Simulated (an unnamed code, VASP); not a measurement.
## La: VASP beside the unnamed code

```xyz
2
Lattice="3.7810 0.0000 0.0000 -1.8905 3.2744 0.0000 0.0000 0.0000 6.1202" Properties=species:S:1:pos:R:3 pbc="T T T"
La    0.0000    2.1830    1.5300
La    1.8905    1.0915    4.5901
```

Alike in both runs: task electric field gradients; functional PBE; k mesh 11 × 11 × 6; occupations fermi-dirac, width 0.05 eV; no spin polarisation.

|  | VASP | unnamed code |
| --- | --- | --- |
| version | VASP 6.6.1 | unnamed code |
| potentials or method | VASP PAW PBE potentials, release 64 (La) | PAW with the unnamed code's default frozen-core files, scalar-relativistic |
| plane-wave cutoff (eV) | 520 | 420 |
| valence electrons in the cell | 22 | 22 |

```tsv
	VASP	unnamed code	unnamed code less VASP
gap on the k mesh at the Fermi level (eV)	none	none	-
pressure (GPa)	-0.1	-0.2	-0.07
traceless stress, the component that is largest in VASP (GPa)	-0.17	-0.18	-0.010
```

A gap of «none» marks a metal or a gap that the smearing closes. The functional is the same, so the differences come from potentials, cutoffs and numerics.

Spin-orbit coupling is off throughout.

Cost of the runs:

|  | VASP | unnamed code |
| --- | --- | --- |
| wall time | not given | 7.7 s |
| run on | 1 core | 1 thread |
| processor | Intel Xeon Platinum 8375C (Ice Lake) | Arm Neoverse V1 |
| launch command | `mpirun -np 1 vasp_std > vasp.out` | `dft run input.yaml --threads 1 --pin off --max-ram 2048MiB --backend cpu --events-out ev --progress --plain --runs-dir out` |

Each time is that of a single run on a host shared with other jobs, which can slow it. A run may also have computed things that aren't shown. The unnamed code was a development build. These times show the scale of the cost.
